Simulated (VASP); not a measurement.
# Tl (P6_3/mmc) in VASP: a series of runs

Runs on Tl. Level: PBEsol. Tasks: single point, relaxation of cell and atoms.

All numbers are computed with VASP 6.6.1; they aren't measurements. Logs are shortened: lines on timing, memory, paths and dates and some standing lists are left out, and cuts for length are marked.

### 1 The cell of the first run

Symmetry: P6_3/mmc, No. 194, hexagonal system. Conventional cell: a = 3.424 Å, b = 3.424 Å, c = 5.650 Å, α = 90.00°, β = 90.00°, γ = 120.00°. Within 4.5 Å of Tl (site symmetry -6m2) lie 12 Tl at 3.42 to 3.45 Å.

### 2 Single point, PBEsol

INCAR

```
SYSTEM = Tl
ALGO = Normal
EDIFF = 1E-6
ENCUT = 500
GGA = PS
GGA_COMPAT = .False.
ISIF = 2
ISMEAR = -1
LASPH = .True.
LCHARG = .False.
LREAL = .False.
LWAVE = .False.
NBANDS = 20
NELM = 120
PREC = Accurate
SIGMA = 0.05
```

KPOINTS

```
k-points
0
Gamma
  8 8 5
  0 0 0
```

POSCAR

```
Tl
1.0
    3.4239537743      0.0000000000      0.0000000000
   -1.7119768871      2.9652309499      0.0000000000
    0.0000000000      0.0000000000      5.6500988289
Tl
2
Direct
    0.3333333333      0.6666666667      0.2500000000
    0.6666666667      0.3333333333      0.7500000000
```

Potentials or basis: VASP PAW PBE potentials, release 64 (Tl_d).

Started as:

```sh
$ cat potpaw_PBE.64/Tl_d/POTCAR > POTCAR
$ mpirun -np 1 vasp_std > vasp.out
```

OUTCAR:

```text
SYSTEM = Tl
   EDIFF = 1E-6
   ENCUT = 500
   GGA = PS
   ISIF = 2
   ISMEAR = -1
   LASPH = .True.
   LREAL = .False.
   NELM = 120
   PREC = Accurate

 ion  position               nearest neighbor table
   1  0.333  0.667  0.250-   2 3.45   2 3.45   2 3.45   2 3.45   2 3.45   2 3.45
   2  0.667  0.333  0.750-   1 3.45   1 3.45   1 3.45   1 3.45   1 3.45   1 3.45

  LATTYP: Found a hexagonal cell.
 ALAT       =     3.4239537743
 C/A-ratio  =     1.6501679641

  Lattice vectors:

 A1 = (   3.4239537743,   0.0000000000,   0.0000000000)
 A2 = (  -1.7119768871,   2.9652309499,   0.0000000000)
 A3 = (   0.0000000000,   0.0000000000,   5.6500988289)

Analysis of symmetry for initial positions (statically):
=====================================================================
 Subroutine PRICEL returns:
 Original cell was already a primitive cell.

 Routine SETGRP: Setting up the symmetry group for a
 hexagonal supercell.

 Subroutine GETGRP returns: Found 24 space group operations
 (whereof 12 operations were pure point group operations)
 out of a pool of 24 trial point group operations.

The static configuration has the point symmetry D_3d.
 The point group associated with its full space group is D_6h.

Analysis of symmetry for dynamics (positions and initial velocities):
=====================================================================
 Subroutine PRICEL returns:
 Original cell was already a primitive cell.

 Routine SETGRP: Setting up the symmetry group for a
 hexagonal supercell.

 Subroutine GETGRP returns: Found 24 space group operations
 (whereof 12 operations were pure point group operations)
 out of a pool of 24 trial point group operations.

The dynamic configuration has the point symmetry D_3d.
 The point group associated with its full space group is D_6h.

 Subroutine INISYM returns: Found 24 space group operations
 (whereof 12 operations are pure point group operations),
 and found     1 'primitive' translations

----------------------------------------------------------------------------------------

                                     Primitive cell

  volume of cell :      57.3644

  direct lattice vectors                    reciprocal lattice vectors
     3.423953774  0.000000000  0.000000000     0.292060018  0.168620930  0.000000000
    -1.711976887  2.965230950  0.000000000     0.000000000  0.337241860  0.000000000
     0.000000000  0.000000000  5.650098829     0.000000000  0.000000000  0.176988055

  length of vectors
     3.423953774  3.423953774  5.650098829     0.337241860  0.337241860  0.176988055

  position of ions in fractional coordinates (direct lattice)
     0.333333333  0.666666667  0.250000000
     0.666666667  0.333333333  0.750000000

  ion indices of the primitive-cell ions
   primitive index   ion index
                 1           1
                 2           2

----------------------------------------------------------------------------------------

 KPOINTS: k-points

Automatic generation of k-mesh.
 Grid dimensions read from file:
 generate k-points for:    8    8    5

 Generating k-lattice:

  Cartesian coordinates                     Fractional coordinates (reciprocal lattice)
     0.036507502  0.021077616  0.000000000     0.125000000  0.000000000  0.000000000
     0.000000000  0.042155232  0.000000000     0.000000000  0.125000000  0.000000000
     0.000000000  0.000000000  0.035397611     0.000000000  0.000000000  0.200000000

  Length of vectors
     0.042155232  0.042155232  0.035397611

  Shift w.r.t. Gamma in fractional coordinates (k-lattice)
     0.000000000  0.000000000  0.000000000

 Subroutine IBZKPT returns following result:
 ===========================================

 Found     30 irreducible k-points:

 Following reciprocal coordinates:
            Coordinates               Weight
  0.000000  0.000000  0.000000      1.000000
  0.125000 -0.000000  0.000000      6.000000
  0.250000 -0.000000  0.000000      6.000000
  0.375000 -0.000000  0.000000      6.000000
  0.500000 -0.000000  0.000000      3.000000
  0.125000  0.125000  0.000000      6.000000
[... 16 lines left out ...]
  0.250000 -0.000000  0.400000     12.000000
  0.375000 -0.000000  0.400000     12.000000
 [... further k-points ...]
   k-points           NKPTS =     30   k-points in BZ     NKDIM =     30   number of bands    NBANDS=     20
   number of dos      NEDOS =    301   number of ions     NIONS =      2
   total plane-waves  NPLWV =  32928
   dimension x,y,z NGX =    28 NGY =   28 NGZ =   42
   dimension x,y,z NGXF=    56 NGYF=   56 NGZF=   84
   ions per type =               2
   NGX,Y,Z   is equivalent  to a cutoff of  13.60, 13.60, 12.36 a.u.
   NGXF,Y,Z  is equivalent  to a cutoff of  27.19, 27.19, 24.72 a.u.
 SYSTEM =  Tl
   PREC   = accura    normal or accurate (medium, high low for compatibility)
   ISTART =      0    job   : 0-new  1-cont  2-samecut
   ICHARG =      2    charge: 1-file 2-atom 10-const
   ISPIN  =      1    spin polarized calculation?
   LNONCOLLINEAR =      F non collinear calculations
   LSORBIT =      F    spin-orbit coupling
   LASPH  =      T    aspherical Exc in radial PAW
   ENCUT  =  500.0 eV  36.75 Ry    6.06 a.u.   6.24  6.24 10.30*2*pi/ulx,y,z
   NELM   =    120;   NELMIN=  2; NELMDL= -5     # of ELM steps
   EDIFF  = 0.1E-05   stopping-criterion for ELM
   LREAL  =      F    real-space projection
   EDIFFG = 0.1E-04   stopping-criterion for IOM
   NSW    =      0    number of steps for IOM
   IBRION =     -1    ionic relax: 0-MD 1-quasi-New 2-CG
   NFREE  =      0    steps in history (QN), initial steepest desc. (CG)
   ISIF   =      2    stress and relaxation
   ISYM   =      2    0-nonsym 1-usesym 2-fastsym
   POTIM  = 0.5000    time-step for ionic-motion
   TEBEG  =    0.0;   TEEND  =   0.0 temperature during run
   PSTRESS=    0.0 pullay stress
   NELECT =      26.0000    total number of electrons
   NUPDOWN=      -1.0000    fix difference up-down
   EMIN   =  10.00;   EMAX   =-10.00  energy-range for DOS
   EFERMI =   0.00;   METHOD = LEGACY
   ISMEAR =    -1;   SIGMA  =   0.05  broadening in eV -4-tet -1-fermi 0-gaus
   EFERMI_NEDOS =   21; number of points for ismear=-14 and -15
   IALGO  =     38    algorithm
   IMIX   =      4    mixing-type and parameters
     AMIX     =   0.40;   BMIX     =  1.00
     AMIX_MAG =   1.60;   BMIX_MAG =  1.00
  volume/ion in A,a.u.               =      28.68       193.56
  Fermi-wavevector in a.u.,A,eV,Ry     =   1.257530  2.376388 21.516015  1.581382
  Thomas-Fermi vector in A             =   2.391185
   LORBIT       =      0    0 simple, 1 ext, 2 COOP (PROOUT), +10 PAW based schemes
   GGA     = PS    functional components
   LHFCALC =     F    Hartree Fock is set to
   AEXX    =    0.0000 exact exchange contribution
   IVDW    =     0    specifies the selected vdW correction
   LEPSILON=     F    determine dielectric tensor
   LRPA    =     F    only Hartree local field effects (RPA)
 non-spin polarized calculation
  energy-cutoff  :      500.00
  volume of cell :       57.36
 maximum number of plane-waves:      1472
 NGX is ok and might be reduce to    28
   NGX = 13   NGY = 13   NGZ = 21

 number of electron      26.0000007 magnetization

 Free energy of the ion-electron system (eV)
  ---------------------------------------------------
  ext. energy  EPLUGINS =         0.00000000
  ---------------------------------------------------
  free energy    TOTEN  =        -5.24102031 eV

  energy without entropy =       -5.22967963  energy(sigma->0) =       -5.23534997

 E-fermi :   6.4290     XC(G=0): -10.3517

 val. band max:        6.4257592862   @ k =   0.2500   0.2500   0.4000
 cond. band min:       6.4342896506   @ k =   0.3750  -0.0000   0.0000
 fundamental gap:      0.0085303644
 Fermi energy:         6.4290155044

 k-point     1 :       0.0000    0.0000    0.0000
  band No.  band energies     occupation
      1      -5.3908      2.00000
      2      -5.1838      2.00000
      3      -5.1560      2.00000
      4      -5.1560      2.00000
      5      -5.1083      2.00000
      6      -5.1083      2.00000
[... 12 lines left out ...]
     19      16.8087      0.00000
     20      17.4341      0.00000

 k-point     2 :       0.1250   -0.0000    0.0000
  band No.  band energies     occupation
      1      -5.3442      2.00000
      2      -5.2102      2.00000
      3      -5.1295      2.00000
      4      -5.0864      2.00000
      5      -5.0862      2.00000
      6      -5.0425      2.00000
[... 12 lines left out ...]
     19      17.0221      0.00000
     20      18.1650      0.00000

 k-point     3 :       0.2500   -0.0000    0.0000
  band No.  band energies     occupation
      1      -5.3927      2.00000
      2      -5.2103      2.00000
      3      -5.1430      2.00000
      4      -5.0916      2.00000
      5      -5.0673      2.00000
      6      -4.9404      2.00000
[... 12 lines left out ...]
     19      16.0473      0.00000
     20      17.4019      0.00000

 k-point     4 :       0.3750   -0.0000    0.0000
  band No.  band energies     occupation
      1      -5.4860      2.00000
      2      -5.2849      2.00000
      3      -5.2817      2.00000
      4      -5.1226      2.00000
      5      -4.9817      2.00000
      6      -4.9508      2.00000
[... 12 lines left out ...]
     19      14.9426      0.00000
     20      16.5379      0.00000

 k-point     5 :       0.5000   -0.0000    0.0000
  band No.  band energies     occupation
      1      -5.5251      2.00000
      2      -5.3402      2.00000
      3      -5.3182      2.00000
      4      -5.1442      2.00000
      5      -4.9804      2.00000
      6      -4.9408      2.00000
[... 12 lines left out ...]
     19      14.7418      0.00000
     20      16.2349      0.00000
[... 353 lines left out ...]
      6      -5.1588      2.00000
[... 12 lines left out ...]
     19      16.9427      0.00000
     20      17.1424      0.00000

 k-point    22 :       0.1250   -0.0000    0.4000
  band No.  band energies     occupation
      1      -5.2769      2.00000
      2      -5.2196      2.00000
      3      -5.1806      2.00000
      4      -5.1590      2.00000
      5      -5.1204      2.00000
      6      -5.0952      2.00000
[... 12 lines left out ...]
     19      16.2658      0.00000
     20      16.7810      0.00000

 k-point    23 :       0.2500   -0.0000    0.4000
  band No.  band energies     occupation
      1      -5.3372      2.00000
      2      -5.2755      2.00000
      3      -5.2053      2.00000
      4      -5.1357      2.00000
      5      -5.0047      2.00000
      6      -4.9459      2.00000
[... 12 lines left out ...]
     19      15.4982      0.00000
     20      16.0916      0.00000

 k-point    24 :       0.3750   -0.0000    0.4000
  band No.  band energies     occupation
      1      -5.4100      2.00000
      2      -5.3473      2.00000
      3      -5.3130      2.00000
      4      -5.2273      2.00000
      5      -4.9787      2.00000
      6      -4.8460      2.00000
[... 12 lines left out ...]
     19      15.0362      0.00000
     20      15.5449      0.00000

 [... further k-points ...]
[... 5 lines left out ...]
  --------------------------------------------------------------------------------------
  -------------------------------------------------------------------------------------
  Total       -0.0257215     -0.0257215     -0.0309588     -0.0000000      0.0000000      0.0000000
  in kB       -0.7183958     -0.7183958     -0.8646737     -0.0000000      0.0000000      0.0000000
  external PRESSURE =      -0.7671551 kB  Pullay stress =       0.0000000 kB

 VOLUME and BASIS-vectors are now :
 -----------------------------------------------------------------------------
  energy-cutoff  :      500.00
  volume of cell :       57.36
      direct lattice vectors                 reciprocal lattice vectors
     3.423953774  0.000000000  0.000000000     0.292060018  0.168620930  0.000000000
    -1.711976887  2.965230950  0.000000000     0.000000000  0.337241860  0.000000000
     0.000000000  0.000000000  5.650098829     0.000000000  0.000000000  0.176988055

 POSITION                                       TOTAL-FORCE (eV/Angst)
 -----------------------------------------------------------------------------------
     -0.00000      1.97682      1.41252         0.000000     -0.000000      0.000000
      1.71198      0.98841      4.23757        -0.000000      0.000000      0.000000
 -----------------------------------------------------------------------------------
    total drift:                               -0.000000      0.000000      0.000000

  FREE ENERGIE OF THE ION-ELECTRON SYSTEM (eV)
  ---------------------------------------------------
  free  energy   TOTEN  =        -5.2410203078 eV

  energy  without entropy=       -5.2296796260  energy(sigma->0) =       -5.23534997
```

It took 21 s on 1 thread of AMD EPYC 7R43 (Zen 3), shared host; peak memory 0.15 GiB.

What came out:

```
Free energy            : -5.2410 eV
Pressure               : -0.1 GPa
Band gap on the k mesh : zero (bands 13 and 14 overlap by 3.70 eV)
```

Levels at points of the mesh, in eV from the Fermi level:
```csv
k point,band 10,band 11,band 12,band 13,band 14,band 15,band 16,band 17
"(0.00, 0.00, 0.00)",-11.11,-10.12,-5.50,-3.03,8.26,8.26,10.03,10.25
"(0.50, 0.00, 0.00)",-11.05,-5.73,-4.69,-0.97,0.17,1.25,3.64,4.04
```

Caveat: the PAW data sets were made with another functional, which shifts forces and pressure a little; spin-orbit coupling is left out, which moves the levels of the heavy elements.

### 3 Relaxation of cell and atoms, PBEsol

This run uses another cell than the first one, of 28.57 Å³/atom.

INCAR

```
  PREC = Accurate
  ENCUT = 500
  EDIFF = 1E-7
  ISMEAR = -1
  SIGMA = 0.05
  LREAL = False
  LASPH = True
  NELM = 120
  ALGO = Normal
  ISIF = 3
  LWAVE = False
  LCHARG = False
  GGA = PS
  IBRION = 2
  NSW = 80
  EDIFFG = -0.02
  GGA_COMPAT = False
  NELMIN = 4
```

KPOINTS

```
regular mesh
0
Gamma
  8 8 5
```

POSCAR

```
Tl
1.0
    3.4560000000      0.0000000000      0.0000000000
   -1.7280000000      2.9929838000      0.0000000000
    0.0000000000      0.0000000000      5.5250000000
Tl
2
Direct
    0.3333333300      0.6666666700      0.2500000000
    0.6666666700      0.3333333300      0.7500000000
```

Potentials or basis: VASP PAW PBE potentials, release 64 (Tl_d).

Started as:

```sh
$ cat potpaw_PBE.64/Tl_d/POTCAR > POTCAR
$ mpirun -np 1 vasp_std > vasp.out
```

It took 81 s on 1 thread of AMD EPYC 7R43 (Zen 3), shared host; peak memory 0.15 GiB.

Results (log left out):

| Property | Result |
| --- | --- |
| Free energy | -5.2410 eV |
| Relaxed volume | 28.66 Å³/atom |
| Relaxed cell | a = 3.425 Å, b = 3.425 Å, c = 5.642 Å, α = 90.00°, β = 90.00°, γ = 120.00° |
| Space group after relaxing (to 0.1 Å) | P6_3/mmc (No. 194) |
| Energy gained by relaxing | 2.6 meV/atom |
| Ionic steps | 5 |
| Pressure after relaxing | 0.0 GPa |
| Band gap on the k mesh | zero (bands 13 and 14 overlap by 3.71 eV) |

Step by step:
| step | energy change (eV) | largest force (eV/Å) | pressure (GPa) | volume (Å³) |
| --- | --- | --- | --- | --- |
| 1 | 0.0000 | 0.0000 | 0.20 | 57.15 |
| 2 | -0.0033 | 0.0000 | -0.04 | 57.44 |
| 3 | -0.0045 | 0.0000 | -0.25 | 57.72 |
| 4 | -0.0045 | 0.0000 | -0.28 | 57.77 |
| 5 | -0.0051 | 0.0000 | -0.03 | 57.31 |

Final structure:
```
Tl
1.0
     3.42485    0.00000    0.00000
    -1.71243    2.96601    0.00000
     0.00000    0.00000    5.64202
Tl
2
Direct
  0.33333 0.66667 0.25000
  0.66667 0.33333 0.75000
```

Levels at points of the mesh, in eV from the Fermi level:
| k point | band 11 | band 12 | band 13 | band 14 | band 15 | band 16 |
| --- | --- | --- | --- | --- | --- | --- |
| (0.00, 0.00, 0.00) | -10.13 | -5.48 | -3.02 | 8.25 | 8.25 | 10.24 |
| (0.50, 0.00, 0.00) | -5.74 | -4.70 | -0.95 | 0.19 | 1.25 | 3.65 |

Caveat: the PAW data sets were made with another functional, which shifts forces and pressure a little; spin-orbit coupling is left out, which moves the levels of the heavy elements.
